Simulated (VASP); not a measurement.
# Li2IrRuC6N6 (Fm-3m) in VASP: single point with PBE

Aim: the single point of Li2IrRuC6N6 with PBE.

Program: VASP 6.6.1. These are calculated values, not measurements. Logs are shortened: lines on timing, memory, paths and dates and some standing lists are left out, and cuts for length are marked.

## Step 1: The cell of the first run

The structure is cubic, space group Fm-3m (No. 225). Conventional cell: a = 10.147 Å, b = 10.147 Å, c = 10.147 Å, α = 90.00°, β = 90.00°, γ = 90.00°. Li (site symmetry -43m) has 12 N at 3.63 Å and 12 C at 3.64 Å and 4 Ru at 4.39 Å and 4 Ir at 4.39 Å within 4.8 Å. Within 2.5 Å of Ru (site symmetry m-3m) lie 6 C at 1.90 Å. Within 2.7 Å of Ir (site symmetry m-3m) lie 6 N at 2.01 Å. C (site symmetry 4mm) has 1 N at 1.17 Å within 1.6 Å. N (site symmetry 4mm) has 1 C at 1.17 Å within 1.6 Å.

## Step 2: Single point, PBE, collinear spin, ferromagnetic start

File INCAR:

```
SYSTEM = Li2IrRuC6N6
PREC = Accurate
ENCUT = 750
EDIFF = 1E-6
ISMEAR = 0
SIGMA = 0.1
LREAL = .False.
LASPH = .True.
NELM = 200
ALGO = Normal
ISIF = 2
LWAVE = .False.
LCHARG = .False.
ISPIN = 2
MAGMOM = 0 0 -1 -1 0 0 0 0 0 0 0 0 0 0 0 0
LORBIT = 11
LMAXMIX = 4
GGA = PE
NBANDS = 60
GGA_COMPAT = .False.
```

File KPOINTS:

```
Automatic mesh
0
Gamma
  4 4 4
  0 0 0
```

File POSCAR:

```
Li2IrRuC6N6
1.0
    0.0000000000      5.0735000000      5.0735000000
    5.0735000000      0.0000000000      5.0735000000
    5.0735000000      5.0735000000      0.0000000000
Li Ru Ir C N
2 1 1 6 6
Direct
    0.2500000000      0.2500000000      0.2500000000
    0.7500000000      0.7500000000      0.7500000000
    0.0000000000      0.0000000000      0.0000000000
    0.5000000000      0.5000000000      0.5000000000
    0.8131467400      0.1868532600      0.1868532600
    0.1868532600      0.8131467400      0.1868532600
    0.1868532600      0.1868532600      0.8131467400
    0.1868532600      0.8131467400      0.8131467400
    0.8131467400      0.1868532600      0.8131467400
    0.8131467400      0.8131467400      0.1868532600
    0.6978417300      0.3021582700      0.3021582700
    0.3021582700      0.6978417300      0.3021582700
    0.3021582700      0.3021582700      0.6978417300
    0.3021582700      0.6978417300      0.6978417300
    0.6978417300      0.3021582700      0.6978417300
    0.6978417300      0.6978417300      0.3021582700
```

Potentials or basis: VASP PAW PBE potentials, release 64 (Li_sv, Ru_pv, Ir, C, N).

Command:

```console
$ cat potpaw_PBE.64/Li_sv/POTCAR potpaw_PBE.64/Ru_pv/POTCAR potpaw_PBE.64/Ir/POTCAR potpaw_PBE.64/C/POTCAR potpaw_PBE.64/N/POTCAR > POTCAR
$ mpirun -np 1 vasp_std > vasp.out
```

OUTCAR:

```text
SYSTEM = Li2IrRuC6N6
   PREC = Accurate
   ENCUT = 750
   EDIFF = 1E-6
   ISMEAR = 0
   LREAL = .False.
   LASPH = .True.
   NELM = 200
   ISIF = 2
   ISPIN = 2
   LORBIT = 11
   GGA = PE

 ion  position               nearest neighbor table
   1  0.250  0.250  0.250-
   2  0.750  0.750  0.750-
   3  0.000  0.000  0.000-   5 1.90   6 1.90   7 1.90   8 1.90   9 1.90  10 1.90
   4  0.500  0.500  0.500-  11 2.01  12 2.01  13 2.01  14 2.01  15 2.01  16 2.01
   5  0.813  0.187  0.187-  11 1.17   3 1.90
   6  0.187  0.813  0.187-  12 1.17   3 1.90
   7  0.187  0.187  0.813-  13 1.17   3 1.90
   8  0.187  0.813  0.813-  14 1.17   3 1.90
   9  0.813  0.187  0.813-  15 1.17   3 1.90
  10  0.813  0.813  0.187-  16 1.17   3 1.90
  11  0.698  0.302  0.302-   5 1.17   4 2.01
  12  0.302  0.698  0.302-   6 1.17   4 2.01
  13  0.302  0.302  0.698-   7 1.17   4 2.01
  14  0.302  0.698  0.698-   8 1.17   4 2.01
  15  0.698  0.302  0.698-   9 1.17   4 2.01
  16  0.698  0.698  0.302-  10 1.17   4 2.01

  LATTYP: Found a face centered cubic cell.
 ALAT       =    10.1470000000

  Lattice vectors:

 A1 = (   0.0000000000,   5.0735000000,   5.0735000000)
 A2 = (   5.0735000000,   0.0000000000,   5.0735000000)
 A3 = (   5.0735000000,   5.0735000000,   0.0000000000)

Analysis of symmetry for initial positions (statically):
=====================================================================
 Subroutine PRICEL returns:
 Original cell was already a primitive cell.

 Routine SETGRP: Setting up the symmetry group for a
 face centered cubic supercell.

 Subroutine GETGRP returns: Found 48 space group operations
 (whereof 48 operations were pure point group operations)
 out of a pool of 48 trial point group operations.

The static configuration has the point symmetry O_h .

Analysis of symmetry for dynamics (positions and initial velocities):
=====================================================================
 Subroutine PRICEL returns:
 Original cell was already a primitive cell.

 Routine SETGRP: Setting up the symmetry group for a
 face centered cubic supercell.

 Subroutine GETGRP returns: Found 48 space group operations
 (whereof 48 operations were pure point group operations)
 out of a pool of 48 trial point group operations.

The dynamic configuration has the point symmetry O_h .

Analysis of structural, dynamic, and magnetic symmetry:
=====================================================================
 Subroutine PRICEL returns:
 Original cell was already a primitive cell.

[... 162 lines left out ...]
  ext. energy  EPLUGINS =         0.00000000
  ---------------------------------------------------
  free energy    TOTEN  =      -122.31976515 eV

  energy without entropy =     -122.30076625  energy(sigma->0) =     -122.31026570

 E-fermi :   4.0863     XC(G=0):  -8.1177

 val. band max:        3.9379818598   @ k =  -0.2500   0.2500   0.0000
 cond. band min:       4.1492367750   @ k =   0.5000   0.2500   0.0000
 fundamental gap:      0.2112549152
 Fermi energy:         4.0862557091

 spin component 1

 k-point     1 :       0.0000    0.0000    0.0000
  band No.  band energies     occupation
      1     -46.2757      1.00000
      2     -46.2757      1.00000
      3     -41.5759      1.00000
      4     -41.5759      1.00000
      5     -41.5759      1.00000
      6     -17.2797      1.00000
[... 437 lines left out ...]
     52       5.8028      0.00000
     53       5.8028      0.00000
 Fermi energy:         4.0862557091

 spin component 2

 k-point     1 :       0.0000    0.0000    0.0000
  band No.  band energies     occupation
      1     -46.2758      1.00000
      2     -46.2758      1.00000
      3     -41.5759      1.00000
      4     -41.5759      1.00000
      5     -41.5759      1.00000
      6     -17.2797      1.00000
[... 437 lines left out ...]
     52       5.8028      0.00000
     53       5.8028      0.00000
 [bands above 53 left out]

------------------------ aborting loop because EDIFF is reached ----------------------------------------

  FORCE on cell =-STRESS in cart. coord.  units (eV):
  Direction    XX          YY          ZZ          XY          YZ          ZX
  --------------------------------------------------------------------------------------
  -------------------------------------------------------------------------------------
  Total       12.3523475     12.3523475     12.3523475      0.0000000      0.0000000     -0.0000000
  in kB       75.7717109     75.7717109     75.7717109      0.0000000      0.0000000     -0.0000000
  external PRESSURE =      75.7717109 kB  Pullay stress =       0.0000000 kB

 VOLUME and BASIS-vectors are now :
 -----------------------------------------------------------------------------
  energy-cutoff  :      750.00
  volume of cell :      261.19
      direct lattice vectors                 reciprocal lattice vectors
     0.000000000  5.073500000  5.073500000    -0.098551296  0.098551296  0.098551296
     5.073500000  0.000000000  5.073500000     0.098551296 -0.098551296  0.098551296
     5.073500000  5.073500000  0.000000000     0.098551296  0.098551296 -0.098551296

 POSITION                                       TOTAL-FORCE (eV/Angst)
 -----------------------------------------------------------------------------------
      2.53675      2.53675      2.53675        -0.000000      0.000000      0.000000
      7.61025      7.61025      7.61025        -0.000000      0.000000      0.000000
      0.00000      0.00000      0.00000        -0.000000      0.000000      0.000000
      5.07350      5.07350      5.07350        -0.000000      0.000000      0.000000
      1.89600      5.07350      5.07350         2.033667      0.000000      0.000000
      5.07350      1.89600      5.07350        -0.000000      2.033667      0.000000
[... 8 lines left out ...]
      5.07350      7.08100      5.07350        -0.000000     -1.139758      0.000000
      5.07350      5.07350      7.08100        -0.000000      0.000000     -1.139758
 -----------------------------------------------------------------------------------
    total drift:                                0.000000      0.000000      0.000000

  FREE ENERGIE OF THE ION-ELECTRON SYSTEM (eV)
  ---------------------------------------------------
  free  energy   TOTEN  =      -122.3197651461 eV

  energy  without entropy=     -122.3007662494  energy(sigma->0) =     -122.31026570

 total charge

# of ion       s       p       d       tot
------------------------------------------
    1        2.015   0.004   0.000   2.018
    2        2.015   0.004   0.000   2.018
    3        0.501   6.703   6.306  13.509
    4        0.624   0.925   6.966   8.515
    5        0.959   1.660   0.000   2.619
    6        0.959   1.660   0.000   2.619
[... 8 lines left out ...]
   15        1.277   2.621   0.000   3.897
   16        1.277   2.621   0.000   3.897
--------------------------------------------------
tot         18.569  33.320  13.272  65.161

 magnetization (x)

# of ion       s       p       d       tot
------------------------------------------
    1       -0.000  -0.000   0.000  -0.000
    2       -0.000  -0.000   0.000  -0.000
    3       -0.000  -0.000  -0.000  -0.000
    4       -0.000  -0.000   0.000  -0.000
    5       -0.000  -0.000   0.000  -0.000
    6       -0.000  -0.000   0.000  -0.000
[... 8 lines left out ...]
   15       -0.000  -0.000   0.000  -0.000
   16       -0.000  -0.000   0.000  -0.000
--------------------------------------------------
tot         -0.000  -0.000  -0.000  -0.000
```

OSZICAR:

```text
N       E                     dE             d eps       ncg     rms          rms(c)
DAV:   1     0.789152864535E+03    0.78915E+03   -0.46566E+04  1936   0.168E+03
DAV:   2    -0.405515726615E+02   -0.82970E+03   -0.77364E+03  2084   0.389E+02
DAV:   3    -0.134778556248E+03   -0.94227E+02   -0.92115E+02  2624   0.143E+02
DAV:   4    -0.139874657663E+03   -0.50961E+01   -0.49547E+01  2800   0.313E+01
[... 18 lines left out ...]
DAV:  23    -0.122319764768E+03    0.11979E-05   -0.13336E-05  2088   0.133E-02    0.959E-03
DAV:  24    -0.122319766422E+03   -0.16539E-05   -0.37585E-06  1800   0.517E-03    0.822E-03
DAV:  25    -0.122319764896E+03    0.15265E-05   -0.54509E-06  1832   0.873E-03    0.310E-03
DAV:  26    -0.122319765146E+03   -0.25062E-06   -0.93608E-07  1704   0.305E-03
   1 F= -.12231977E+03 E0= -.12231027E+03  d E =-.189989E-01  mag=    -0.0003
```

It took 23 min on 1 thread of Intel Xeon 8259CL, shared host; peak memory 1 GiB.

What came out:

```
Free energy                                           : -122.3198 eV
Pressure                                              : 7.6 GPa
Largest force                                         : 2.034 eV/Å
Net moment                                            : 0.00 μB per cell
Valence electrons inside the program's atomic spheres : Li 2.02; Ru 13.51; Ir 8.52; C 2.62; N 3.90
```

Forces on the atoms (eV/Å):
```
Li   0.000  0.000  0.000
Li   0.000  0.000  0.000
Ru   0.000  0.000  0.000
Ir   0.000  0.000  0.000
C    2.034  0.000  0.000
C    0.000  2.034  0.000
C    0.000  0.000  2.034
C   -2.034  0.000  0.000
C    0.000 -2.034  0.000
C    0.000  0.000 -2.034
N    1.140  0.000  0.000
N    0.000  1.140  0.000
N    0.000  0.000  1.140
N   -1.140  0.000  0.000
N    0.000 -1.140  0.000
N    0.000  0.000 -1.140
```

Caveat: the cell stands under pressure; spin-orbit coupling is left out, which moves the levels of the heavy elements; forces of over 1 eV/Å act on the atoms, so gaps and moduli don't describe the material at rest.
